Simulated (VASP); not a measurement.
# SiGeH2 in VASP: single point with r2SCAN

Aim: the single point of SiGeH2 with r2SCAN.

Everything below comes from runs of VASP 6.6.1. Logs are shortened: lines on timing, memory, paths and dates and some standing lists are left out, and cuts for length are marked.

### 1 The cell of the first run

The cell holds a slab with vacuum, 4 atoms: a = 3.935 Å, b = 4.003 Å, c = 31.105 Å, α = 90.00°, β = 90.00°, γ = 121.71°.

### 2 Single point, r2SCAN (shear xy strain -4.0%)

Contents of POSCAR:

```
SiGeH2
1.0
    3.9342551494     -0.0786851030      0.0000000000
   -2.0352708728      3.4465074558      0.0000000000
    0.0000000000      0.0000000000     31.1052000000
Si Ge H
1 1 2
Direct
    0.3365676031      0.6668391919      0.3326551587
    0.6630206279      0.3331555217      0.3094105411
    0.3371837786      0.6668893179      0.3805820253
    0.6632279905      0.3331159685      0.2600992112
```

Contents of INCAR.step1:

```
PREC = Accurate
ENCUT = 450
ISMEAR = 0
SIGMA = 0.01
LREAL = False
LASPH = True
NELM = 120
LDIPOL = True
IDIPOL = 3
DIPOL = 0.5 0.5 0.321
NBANDS = 18
GGA = PE
ALGO = Normal
EDIFF = 1E-5
LWAVE = True
LCHARG = False
GGA_COMPAT = False
NELMDL = -8
```

Contents of INCAR.step2:

```
PREC = Accurate
ENCUT = 450
EDIFF = 1E-6
ISMEAR = 0
SIGMA = 0.01
LREAL = False
LASPH = True
NELM = 120
ALGO = Normal
ISIF = 2
LWAVE = False
LCHARG = False
LDIPOL = True
IDIPOL = 3
DIPOL = 0.5 0.5 0.321
METAGGA = R2SCAN
LMIXTAU = True
NBANDS = 18
ISTART = 1
GGA_COMPAT = False
```

Contents of KPOINTS:

```
regular mesh
0
Gamma
  12 12 1
```

Potentials or basis: VASP PAW PBE potentials, release 64 (Si, Ge_d, H).

Command:

```
cat potpaw_PBE.64/Si/POTCAR potpaw_PBE.64/Ge_d/POTCAR potpaw_PBE.64/H/POTCAR > POTCAR
cp INCAR.step1 INCAR
mpirun -np 1 vasp_std > vasp.out
cp INCAR.step2 INCAR
mpirun -np 1 vasp_std > vasp.out
```

OUTCAR:

```text
PREC = Accurate
   ENCUT = 450
   EDIFF = 1E-6
   ISMEAR = 0
   LREAL = False
   LASPH = True
   NELM = 120
   ISIF = 2
   METAGGA = R2SCAN
   ISTART = 1

 ion  position               nearest neighbor table
   1  0.337  0.667  0.333-   3 1.49   2 2.37   2 2.38   2 2.40
   2  0.663  0.333  0.309-   4 1.53   1 2.37   1 2.38   1 2.40
   3  0.337  0.667  0.381-   1 1.49
   4  0.663  0.333  0.260-   2 1.53

  LATTYP: Found a simple monoclinic cell.
 ALAT       =     3.8663120261
 B/A-ratio  =     8.0451861594
 C/A-ratio  =     1.0177766035
 COS(beta)  =    -0.4736455830

  Lattice vectors:

 A1 = (   1.8989842766,   3.3678223528,   0.0000000000)
 A2 = (   0.0000000000,   0.0000000000, -31.1052000000)
 A3 = (  -3.9342551494,   0.0786851030,   0.0000000000)

Analysis of symmetry for initial positions (statically):
=====================================================================
 Subroutine PRICEL returns:
 Original cell was already a primitive cell.

 Routine SETGRP: Setting up the symmetry group for a
 simple monoclinic supercell.

 Subroutine GETGRP returns: Found  1 space group operations
 (whereof  1 operations were pure point group operations)
 out of a pool of  4 trial point group operations.

The static configuration has the point symmetry C_1 .

Analysis of symmetry for dynamics (positions and initial velocities):
=====================================================================
 Subroutine PRICEL returns:
 Original cell was already a primitive cell.

 Routine SETGRP: Setting up the symmetry group for a
 simple monoclinic supercell.

 Subroutine GETGRP returns: Found  1 space group operations
 (whereof  1 operations were pure point group operations)
 out of a pool of  4 trial point group operations.

The dynamic configuration has the point symmetry C_1 .

 Subroutine INISYM returns: Found  1 space group operations
 (whereof  1 operations are pure point group operations),
 and found     1 'primitive' translations

----------------------------------------------------------------------------------------

                                     Primitive cell

  volume of cell :     416.7877

  direct lattice vectors                    reciprocal lattice vectors
     3.934255149 -0.078685103  0.000000000     0.257215597  0.151893886  0.000000000
    -2.035270873  3.446507456  0.000000000     0.005872332  0.293616596  0.000000000
     0.000000000  0.000000000 31.105200000     0.000000000  0.000000000  0.032148965

  length of vectors
     3.935041922  4.002591806 31.105200000     0.298716615  0.293675313  0.032148965

  position of ions in fractional coordinates (direct lattice)
     0.336567603  0.666839192  0.332655159
     0.663020628  0.333155522  0.309410541
     0.337183779  0.666889318  0.380582025
     0.663227990  0.333115969  0.260099211

  ion indices of the primitive-cell ions
   primitive index   ion index
                 1           1
                 2           2
                 3           3
                 4           4

----------------------------------------------------------------------------------------

 KPOINTS: regular mesh

Automatic generation of k-mesh.
 Grid dimensions read from file:
 generate k-points for:   12   12    1

 Generating k-lattice:

  Cartesian coordinates                     Fractional coordinates (reciprocal lattice)
     0.021434633  0.012657824  0.000000000     0.083333333 -0.000000000  0.000000000
     0.000489361  0.024468050  0.000000000    -0.000000000  0.083333333  0.000000000
     0.000000000  0.000000000  0.032148965     0.000000000  0.000000000  1.000000000

  Length of vectors
     0.024893051  0.024472943  0.032148965

  Shift w.r.t. Gamma in fractional coordinates (k-lattice)
     0.000000000  0.000000000  0.000000000

 Subroutine IBZKPT returns following result:
 ===========================================

 Found     74 irreducible k-points:

 Following reciprocal coordinates:
            Coordinates               Weight
  0.000000  0.000000  0.000000      1.000000
  0.083333  0.000000  0.000000      2.000000
  0.166667  0.000000  0.000000      2.000000
  0.250000  0.000000  0.000000      2.000000
  0.333333  0.000000  0.000000      2.000000
  0.416667  0.000000  0.000000      2.000000
[... 16 lines left out ...]
  0.250000  0.166667  0.000000      2.000000
  0.333333  0.166667  0.000000      2.000000
 [... further k-points ...]
   k-points           NKPTS =     74   k-points in BZ     NKDIM =     74   number of bands    NBANDS=     18
   number of dos      NEDOS =    301   number of ions     NIONS =      4
   total plane-waves  NPLWV = 169344
   dimension x,y,z NGX =    28 NGY =   28 NGZ =  216
   dimension x,y,z NGXF=    56 NGYF=   56 NGZF=  432
   ions per type =               1   1   2
   NGX,Y,Z   is equivalent  to a cutoff of  11.83, 11.63, 11.54 a.u.
   NGXF,Y,Z  is equivalent  to a cutoff of  23.66, 23.26, 23.09 a.u.
 SYSTEM =  unknown system
   PREC   = accura    normal or accurate (medium, high low for compatibility)
   ISTART =      1    job   : 0-new  1-cont  2-samecut
   ICHARG =      0    charge: 1-file 2-atom 10-const
   ISPIN  =      1    spin polarized calculation?
   LNONCOLLINEAR =      F non collinear calculations
   LSORBIT =      F    spin-orbit coupling
   LASPH  =      T    aspherical Exc in radial PAW
   ENCUT  =  450.0 eV  33.07 Ry    5.75 a.u.   6.81  6.92 53.80*2*pi/ulx,y,z
   NELM   =    120;   NELMIN=  2; NELMDL=  0     # of ELM steps
   EDIFF  = 0.1E-05   stopping-criterion for ELM
   LREAL  =      F    real-space projection
   EDIFFG = 0.1E-04   stopping-criterion for IOM
   NSW    =      0    number of steps for IOM
   IBRION =     -1    ionic relax: 0-MD 1-quasi-New 2-CG
   NFREE  =      0    steps in history (QN), initial steepest desc. (CG)
   ISIF   =      2    stress and relaxation
   ISYM   =      2    0-nonsym 1-usesym 2-fastsym
   POTIM  = 0.5000    time-step for ionic-motion
   TEBEG  =    0.0;   TEEND  =   0.0 temperature during run
   PSTRESS=    0.0 pullay stress
   NELECT =      20.0000    total number of electrons
   NUPDOWN=      -1.0000    fix difference up-down
   EMIN   =  10.00;   EMAX   =-10.00  energy-range for DOS
   EFERMI =   0.00;   METHOD = LEGACY
   ISMEAR =     0;   SIGMA  =   0.01  broadening in eV -4-tet -1-fermi 0-gaus
   EFERMI_NEDOS =   21; number of points for ismear=-14 and -15
   IALGO  =     38    algorithm
   IMIX   =      4    mixing-type and parameters
     AMIX     =   0.40;   BMIX     =  1.00
     AMIX_MAG =   1.60;   BMIX_MAG =  1.00
  volume/ion in A,a.u.               =     104.20       703.16
  Fermi-wavevector in a.u.,A,eV,Ry     =   0.594903  1.124205  4.815240  0.353910
  Thomas-Fermi vector in A             =   1.644664
   LORBIT       =      0    0 simple, 1 ext, 2 COOP (PROOUT), +10 PAW based schemes
   METAGGA = R2SCAN    functional components
   LHFCALC =     F    Hartree Fock is set to
   AEXX    =    0.0000 exact exchange contribution
   IVDW    =     0    specifies the selected vdW correction
   LEPSILON=     F    determine dielectric tensor
   LRPA    =     F    only Hartree local field effects (RPA)
 non-spin polarized calculation
 Gauss-broadening in eV      SIGMA  =   0.01
  energy-cutoff  :      450.00
  volume of cell :      416.79
 maximum number of plane-waves:      9100
   NGX = 13   NGY = 13   NGZ =107

 number of electron      20.0000002 magnetization

 dipolmoment           0.000000      0.000000     -0.001889 electrons x Angstroem

 Free energy of the ion-electron system (eV)
  ---------------------------------------------------
  ext. energy  EPLUGINS =         0.00000000
  ---------------------------------------------------
  free energy    TOTEN  =       -29.23557560 eV

  energy without entropy =      -29.23557560  energy(sigma->0) =      -29.23557560

 E-fermi :  -3.8657     XC(G=0):  -1.5290

 val. band max:       -3.9247770435   @ k =   0.0000   0.0000   0.0000
 cond. band min:      -1.9832940949   @ k =   0.5000   0.0000   0.0000
 fundamental gap:      1.9414829487
 Fermi energy:        -3.8656775686

 k-point     1 :       0.0000    0.0000    0.0000
  band No.  band energies     occupation
      1     -28.3956      2.00000
      2     -28.3738      2.00000
      3     -28.3730      2.00000
      4     -28.3259      2.00000
      5     -28.3256      2.00000
      6     -15.4828      2.00000
[... 10 lines left out ...]
     17       1.3550      0.00000
     18       1.9069      0.00000

 k-point     2 :       0.0833    0.0000    0.0000
  band No.  band energies     occupation
      1     -28.3952      2.00000
      2     -28.3739      2.00000
      3     -28.3723      2.00000
      4     -28.3262      2.00000
      5     -28.3256      2.00000
      6     -15.4012      2.00000
[... 10 lines left out ...]
     17       1.4483      0.00000
     18       1.9977      0.00000

 k-point     3 :       0.1667    0.0000    0.0000
  band No.  band energies     occupation
      1     -28.3941      2.00000
      2     -28.3744      2.00000
      3     -28.3704      2.00000
      4     -28.3268      2.00000
      5     -28.3256      2.00000
      6     -15.1590      2.00000
[... 10 lines left out ...]
     17       1.7667      0.00000
     18       2.1941      0.00000

 k-point     4 :       0.2500    0.0000    0.0000
  band No.  band energies     occupation
      1     -28.3926      2.00000
      2     -28.3749      2.00000
      3     -28.3678      2.00000
      4     -28.3277      2.00000
      5     -28.3255      2.00000
      6     -14.7661      2.00000
[... 375 lines left out ...]
      4     -28.3281      2.00000
      5     -28.3255      2.00000
      6     -14.5375      2.00000
[... 10 lines left out ...]
     17       2.4643      0.00000
     18       2.6973      0.00000

 k-point    23 :       0.2500    0.1667    0.0000
  band No.  band energies     occupation
      1     -28.3906      2.00000
      2     -28.3753      2.00000
      3     -28.3650      2.00000
      4     -28.3287      2.00000
      5     -28.3255      2.00000
      6     -14.0267      2.00000
[... 10 lines left out ...]
     17       2.9807      0.00000
     18       3.2875      0.00000

 k-point    24 :       0.3333    0.1667    0.0000
  band No.  band energies     occupation
      1     -28.3897      2.00000
      2     -28.3752      2.00000
      3     -28.3640      2.00000
      4     -28.3291      2.00000
      5     -28.3256      2.00000
      6     -13.4697      2.00000
[... 10 lines left out ...]
     17       3.8074      0.00000
     18       4.0320      0.00000

 [... further k-points ...]

------------------------ aborting loop because EDIFF is reached ----------------------------------------

 vacuum level on the upper side and lower side of the slab       (xc-potential included)        -0.013         0.012

  FORCE on cell =-STRESS in cart. coord.  units (eV):
  Direction    XX          YY          ZZ          XY          YZ          ZX
  --------------------------------------------------------------------------------------
  -------------------------------------------------------------------------------------
  Total       -0.1467605     -0.1016607     -0.0814846      0.7571131     -0.0008326      0.0040152
  in kB       -0.5641633     -0.3907948     -0.3132356      2.9104252     -0.0032005      0.0154350
  external PRESSURE =      -0.4227312 kB  Pullay stress =       0.0000000 kB

 VOLUME and BASIS-vectors are now :
 -----------------------------------------------------------------------------
  energy-cutoff  :      450.00
  volume of cell :      416.79
      direct lattice vectors                 reciprocal lattice vectors
     3.934255149 -0.078685103  0.000000000     0.257215597  0.151893886  0.000000000
    -2.035270873  3.446507456  0.000000000     0.005872332  0.293616596  0.000000000
     0.000000000  0.000000000 31.105200000     0.000000000  0.000000000  0.032148965

 POSITION                                       TOTAL-FORCE (eV/Angst)
 -----------------------------------------------------------------------------------
     -0.03306      2.27178     10.34731        -0.000660      0.001760      0.025439
      1.93043      1.09605      9.62428        -0.000589     -0.005781      0.024745
     -0.03073      2.27191     11.83808         0.001539      0.002033     -0.020360
      1.93133      1.09590      8.09044        -0.000291      0.001988     -0.029823
 -----------------------------------------------------------------------------------
    total drift:                                0.000363     -0.007695      0.000036

  FREE ENERGIE OF THE ION-ELECTRON SYSTEM (eV)
  ---------------------------------------------------
  free  energy   TOTEN  =       -29.2355755990 eV

  energy  without entropy=      -29.2355755990  energy(sigma->0) =      -29.23557560

 vacuum level on the upper side and lower side of the slab         1.059         1.085
```

It took 1.7 h on 1 thread of Intel Xeon 8259CL, shared host; peak memory 0.8 GiB.

Results:

```yaml
Free_energy: -29.2356 eV
Largest_force: 0.030 eV/Å
Band_gap_on_the_k_mesh: 1.94 eV (least direct gap 2.03 eV)
```

Forces in eV/Å, atoms in the order of the input:
```
Si  -0.001  0.002  0.025
Ge  -0.001 -0.006  0.025
H    0.002  0.002 -0.020
H    0.000  0.002 -0.030
```

Caveat: the cell differs from its parent crystal (shear xy strain -4.0%); the PAW data sets were made with another functional, which shifts forces and pressure a little.
